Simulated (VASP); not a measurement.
# HfO2 (Fm-3m) in VASP: relaxation of cell and atoms with PBE

Aim: the relaxation of cell and atoms of HfO2 with PBE.

Everything below comes from runs of VASP 6.6.1. Logs are shortened: lines on timing, memory, paths and dates and some standing lists are left out, and cuts for length are marked.

## Step 1: The cell of the first run

Symmetry: Fm-3m, No. 225, cubic system. Conventional cell: a = 5.115 Å, b = 5.115 Å, c = 5.115 Å, α = 90.00°, β = 90.00°, γ = 90.00°. Within 2.9 Å of Hf (site symmetry m-3m) lie 8 O at 2.21 Å. O (site symmetry -43m) has 4 Hf at 2.21 Å and 6 O at 2.56 Å within 2.9 Å.

## Step 2: Relaxation of cell and atoms, PBE, target pressure 2 GPa, at which the enthalpy is minimised

INCAR reads:

```
PREC = Accurate
ENCUT = 600
EDIFF = 1E-7
ISMEAR = 0
SIGMA = 0.01
LREAL = F
LASPH = T
NELM = 120
ALGO = Normal
ISIF = 3
LWAVE = F
LCHARG = F
GGA = PE
IBRION = 2
NSW = 80
EDIFFG = -0.05
PSTRESS = 20.0
GGA_COMPAT = F
NELMIN = 4
```

KPOINTS reads:

```
regular mesh
0
Gamma
  8 8 8
```

POSCAR reads:

```
HfO2
1.0
    0.0000000000      2.5575000000      2.5575000000
    2.5575000000      0.0000000000      2.5575000000
    2.5575000000      2.5575000000      0.0000000000
Hf O
1 2
Direct
    0.0000000000      0.0000000000      0.0000000000
    0.2500000000      0.2500000000      0.2500000000
    0.7500000000      0.7500000000      0.7500000000
```

Potentials or basis: VASP PAW PBE potentials, release 64 (Hf_pv, O).

Launch:

```console
$ cat potpaw_PBE.64/Hf_pv/POTCAR potpaw_PBE.64/O/POTCAR > POTCAR
$ mpirun -np 1 vasp_std > vasp.out
```

OUTCAR:

```text
PREC = Accurate
   ENCUT = 600
   EDIFF = 1E-7
   ISMEAR = 0
   LREAL = F
   LASPH = T
   NELM = 120
   ISIF = 3
   GGA = PE
   IBRION = 2
   NSW = 80
   EDIFFG = -0.05
   PSTRESS = 20.0
   NELMIN = 4

 ion  position               nearest neighbor table
   1  0.000  0.000  0.000-   3 2.21   3 2.21   3 2.21   2 2.21   3 2.21   2 2.21   2 2.21   2 2.21

   2  0.250  0.250  0.250-   1 2.21   1 2.21   1 2.21   1 2.21
   3  0.750  0.750  0.750-   1 2.21   1 2.21   1 2.21   1 2.21

  LATTYP: Found a face centered cubic cell.
 ALAT       =     5.1150000000

  Lattice vectors:

 A1 = (   0.0000000000,   2.5575000000,   2.5575000000)
 A2 = (   2.5575000000,   0.0000000000,   2.5575000000)
 A3 = (   2.5575000000,   2.5575000000,   0.0000000000)

Analysis of symmetry for initial positions (statically):
=====================================================================
 Subroutine PRICEL returns:
 Original cell was already a primitive cell.

 Routine SETGRP: Setting up the symmetry group for a
 face centered cubic supercell.

 Subroutine GETGRP returns: Found 48 space group operations
 (whereof 48 operations were pure point group operations)
 out of a pool of 48 trial point group operations.

The static configuration has the point symmetry O_h .

Analysis of symmetry for dynamics (positions and initial velocities):
=====================================================================
 Subroutine PRICEL returns:
 Original cell was already a primitive cell.

 Routine SETGRP: Setting up the symmetry group for a
 face centered cubic supercell.

 Subroutine GETGRP returns: Found 48 space group operations
 (whereof 48 operations were pure point group operations)
 out of a pool of 48 trial point group operations.

The dynamic configuration has the point symmetry O_h .

 Subroutine INISYM returns: Found 48 space group operations
 (whereof 48 operations are pure point group operations),
 and found     1 'primitive' translations

----------------------------------------------------------------------------------------

                                     Primitive cell

  volume of cell :      33.4562

  direct lattice vectors                    reciprocal lattice vectors
     0.000000000  2.557500000  2.557500000    -0.195503421  0.195503421  0.195503421
     2.557500000  0.000000000  2.557500000     0.195503421 -0.195503421  0.195503421
     2.557500000  2.557500000  0.000000000     0.195503421  0.195503421 -0.195503421

  length of vectors
     3.616851186  3.616851186  3.616851186     0.338621859  0.338621859  0.338621859

  position of ions in fractional coordinates (direct lattice)
     0.000000000  0.000000000  0.000000000
     0.250000000  0.250000000  0.250000000
     0.750000000  0.750000000  0.750000000

  ion indices of the primitive-cell ions
   primitive index   ion index
                 1           1
                 2           2
                 3           3

----------------------------------------------------------------------------------------

 KPOINTS: regular mesh

Automatic generation of k-mesh.
 Grid dimensions read from file:
 generate k-points for:    8    8    8

 Generating k-lattice:

  Cartesian coordinates                     Fractional coordinates (reciprocal lattice)
    -0.024437928  0.024437928  0.024437928     0.125000000  0.000000000  0.000000000
     0.024437928 -0.024437928  0.024437928     0.000000000  0.125000000  0.000000000
     0.024437928  0.024437928 -0.024437928     0.000000000  0.000000000  0.125000000

  Length of vectors
     0.042327732  0.042327732  0.042327732

  Shift w.r.t. Gamma in fractional coordinates (k-lattice)
     0.000000000  0.000000000  0.000000000

 Subroutine IBZKPT returns following result:
 ===========================================

 Found     29 irreducible k-points:

 Following reciprocal coordinates:
            Coordinates               Weight
  0.000000  0.000000  0.000000      1.000000
  0.125000  0.000000  0.000000      8.000000
  0.250000  0.000000  0.000000      8.000000
  0.375000  0.000000  0.000000      8.000000
  0.500000  0.000000  0.000000      4.000000
  0.125000  0.125000  0.000000      6.000000
[... 16 lines left out ...]
  0.500000  0.250000  0.125000     48.000000
 -0.375000  0.250000  0.125000     24.000000
 [... further k-points ...]
   k-points           NKPTS =     29   k-points in BZ     NKDIM =     29   number of bands    NBANDS=     15
   number of dos      NEDOS =    301   number of ions     NIONS =      3
   total plane-waves  NPLWV =  27000
   dimension x,y,z NGX =    30 NGY =   30 NGZ =   30
   dimension x,y,z NGXF=    60 NGYF=   60 NGZF=   60
   ions per type =               1   2
   NGX,Y,Z   is equivalent  to a cutoff of  13.79, 13.79, 13.79 a.u.
   NGXF,Y,Z  is equivalent  to a cutoff of  27.58, 27.58, 27.58 a.u.
 SYSTEM =  unknown system
   PREC   = accura    normal or accurate (medium, high low for compatibility)
   ISTART =      0    job   : 0-new  1-cont  2-samecut
   ICHARG =      2    charge: 1-file 2-atom 10-const
   ISPIN  =      1    spin polarized calculation?
   LNONCOLLINEAR =      F non collinear calculations
   LSORBIT =      F    spin-orbit coupling
   LASPH  =      T    aspherical Exc in radial PAW
   ENCUT  =  600.0 eV  44.10 Ry    6.64 a.u.   7.22  7.22  7.22*2*pi/ulx,y,z
   NELM   =    120;   NELMIN=  4; NELMDL= -5     # of ELM steps
   EDIFF  = 0.1E-06   stopping-criterion for ELM
   LREAL  =      F    real-space projection
   EDIFFG = -.5E-01   stopping-criterion for IOM
   NSW    =     80    number of steps for IOM
   IBRION =      2    ionic relax: 0-MD 1-quasi-New 2-CG
   NFREE  =      1    steps in history (QN), initial steepest desc. (CG)
   ISIF   =      3    stress and relaxation
   ISYM   =      2    0-nonsym 1-usesym 2-fastsym
   POTIM  = 0.5000    time-step for ionic-motion
   TEBEG  =    0.0;   TEEND  =   0.0 temperature during run
   PSTRESS=   20.0 pullay stress
   NELECT =      22.0000    total number of electrons
   NUPDOWN=      -1.0000    fix difference up-down
   EMIN   =  10.00;   EMAX   =-10.00  energy-range for DOS
   EFERMI =   0.00;   METHOD = LEGACY
   ISMEAR =     0;   SIGMA  =   0.01  broadening in eV -4-tet -1-fermi 0-gaus
   EFERMI_NEDOS =   21; number of points for ismear=-14 and -15
   IALGO  =     38    algorithm
   IMIX   =      4    mixing-type and parameters
     AMIX     =   0.40;   BMIX     =  1.00
     AMIX_MAG =   1.60;   BMIX_MAG =  1.00
  volume/ion in A,a.u.               =      11.15        75.26
  Fermi-wavevector in a.u.,A,eV,Ry     =   1.423607  2.690227 27.574337  2.026657
  Thomas-Fermi vector in A             =   2.544186
   LORBIT       =      0    0 simple, 1 ext, 2 COOP (PROOUT), +10 PAW based schemes
   GGA     = PE    functional components
   LHFCALC =     F    Hartree Fock is set to
   AEXX    =    0.0000 exact exchange contribution
   IVDW    =     0    specifies the selected vdW correction
   LEPSILON=     F    determine dielectric tensor
   LRPA    =     F    only Hartree local field effects (RPA)
 conjugate gradient relaxation of ions
 non-spin polarized calculation
 Gauss-broadening in eV      SIGMA  =   0.01
  energy-cutoff  :      600.00
  volume of cell :       33.46
 maximum number of plane-waves:      1139
 NGX is ok and might be reduce to    30
   NGX = 15   NGY = 15   NGZ = 15

--------------------------------------- Ionic step        1  -------------------------------------------

 number of electron      21.9999993 magnetization

 Free energy of the ion-electron system (eV)
  ---------------------------------------------------
  ext. energy  EPLUGINS =         0.00000000
  ---------------------------------------------------
  free energy    TOTEN  =       -30.23879698 eV

  energy without entropy =      -30.23879698  energy(sigma->0) =      -30.23879698

------------------------ aborting loop because EDIFF is reached ----------------------------------------

  FORCE on cell =-STRESS in cart. coord.  units (eV):
  Direction    XX          YY          ZZ          XY          YZ          ZX
  --------------------------------------------------------------------------------------
  -------------------------------------------------------------------------------------
  Total       -1.3018654     -1.3018654     -1.3018654      0.0000000      0.0000000     -0.0000000
  in kB      -62.3447315    -62.3447315    -62.3447315      0.0000000      0.0000000     -0.0000000
  external PRESSURE =     -82.3447315 kB  Pullay stress =      20.0000000 kB
[... 63 lines left out ...]
  enthalpy is  TOTEN    =       -29.7821967822 eV   P V=        0.3839394556

--------------------------------------- Ionic step        3  -------------------------------------------

 number of electron      21.9999998 magnetization

 Free energy of the ion-electron system (eV)
  ---------------------------------------------------
  ext. energy  EPLUGINS =         0.00000000
  ---------------------------------------------------
  free energy    TOTEN  =       -30.25464237 eV

  energy without entropy =      -30.25464237  energy(sigma->0) =      -30.25464237

 E-fermi :   4.4021     XC(G=0): -11.8760

 val. band max:        4.3374084033   @ k =   0.5000   0.5000   0.0000
 cond. band min:       8.1598065191   @ k =   0.5000   0.5000   0.0000
 fundamental gap:      3.8223981158
 Fermi energy:         4.4020734636

 k-point     1 :       0.0000    0.0000    0.0000
  band No.  band energies     occupation
      1     -25.3157      2.00000
      2     -25.3157      2.00000
      3     -25.3157      2.00000
      4     -14.4377      2.00000
      5     -11.3703      2.00000
      6      -1.0480      2.00000
      7      -1.0480      2.00000
      8      -1.0480      2.00000
      9       3.7267      2.00000
     10       3.7267      2.00000
     11       3.7267      2.00000
     12       8.2373      0.00000
     13       8.2373      0.00000
     14      10.2327      0.00000
     15      14.8493      0.00000
[... 397 lines left out ...]
 k-point    24 :      -0.3750    0.2500    0.1250
  band No.  band energies     occupation
      1     -25.7012      2.00000
      2     -25.4954      2.00000
      3     -25.3956      2.00000
      4     -12.8281      2.00000
      5     -12.2631      2.00000
      6      -0.5233      2.00000
      7      -0.1650      2.00000
      8       0.7959      2.00000
      9       2.1060      2.00000
     10       2.9756      2.00000
     11       3.0834      2.00000
     12       8.9682      0.00000
     13       9.3778      0.00000
     14      11.4021      0.00000
     15      12.4957      0.00000

 [... further k-points ...]

------------------------ aborting loop because EDIFF is reached ----------------------------------------

  FORCE on cell =-STRESS in cart. coord.  units (eV):
  Direction    XX          YY          ZZ          XY          YZ          ZX
  --------------------------------------------------------------------------------------
  -------------------------------------------------------------------------------------
  Total        0.3808396      0.3808396      0.3808396      0.0000000      0.0000000     -0.0000000
  in kB       18.8605615     18.8605615     18.8605615      0.0000000      0.0000000     -0.0000000
  external PRESSURE =      -1.1394385 kB  Pullay stress =      20.0000000 kB
[... 18 lines left out ...]
  FREE ENERGIE OF THE ION-ELECTRON SYSTEM (eV)
  ---------------------------------------------------
  free  energy   TOTEN  =       -30.2546423677 eV

  energy  without entropy=      -30.2546423677  energy(sigma->0) =      -30.25464237

  enthalpy is  TOTEN    =       -29.8507947556 eV   P V=        0.4038476121

 reached required accuracy - stopping structural energy minimisation
```

Run time: 57 s. Hardware: 1 thread of Intel Xeon 8481C, shared host; peak memory 0.18 GiB.

Results:

| Quantity | Value |
| --- | --- |
| Free energy | -30.2546 eV |
| Relaxed volume | 10.78 Å³/atom |
| Relaxed cell | a = 3.577 Å, b = 3.577 Å, c = 3.577 Å, α = 60.00°, β = 60.00°, γ = 60.00° |
| Space group after relaxing (to 0.1 Å) | Fm-3m (No. 225) |
| Energy change on relaxing (the run minimises the enthalpy) | -5.3 meV/atom |
| Ionic steps | 3 |
| Pressure after relaxing | 1.9 GPa |
| Band gap on the k mesh | 3.82 eV |

Step by step:
| step | energy change (eV) | largest force (eV/Å) | pressure (GPa) | volume (Å³) |
| --- | --- | --- | --- | --- |
| 1 | 0.0000 | 0.0000 | -6.23 | 33.46 |
| 2 | 0.0727 | 0.0000 | 16.54 | 30.76 |
| 3 | -0.0158 | 0.0000 | 1.89 | 32.35 |

Final structure:
```yaml
crystal:
  lattice:
    - [0.00000, 2.52904, 2.52904]
    - [2.52904, 0.00000, 2.52904]
    - [2.52904, 2.52904, 0.00000]
  atoms:
    - { symbol: Hf, position: [0.00000, 0.00000, 0.00000] }
    - { symbol: O, position: [0.25000, 0.25000, 0.25000] }
    - { symbol: O, position: [0.75000, 0.75000, 0.75000] }
```

Levels at points of the mesh, in eV from the valence-band top:
```tsv
k point	band 7	band 8	band 9	band 10	band 11	band 12	band 13	band 14	band 15
(0.00, 0.00, 0.00)	-5.39	-5.39	-0.61	-0.61	-0.61	3.90	3.90	5.90	10.51
(0.50, 0.00, 0.00)	-4.34	-3.05	-2.74	-1.84	-1.84	4.64	4.64	7.05	9.09
(0.50, 0.50, 0.00)	-3.48	-3.48	-1.54	-1.54	0.00	3.82	5.54	6.70	8.23
```

Caveat: the cell is relaxed towards a set pressure, so the run minimises the enthalpy, not the energy; spin-orbit coupling is left out, which moves the levels of the heavy elements.
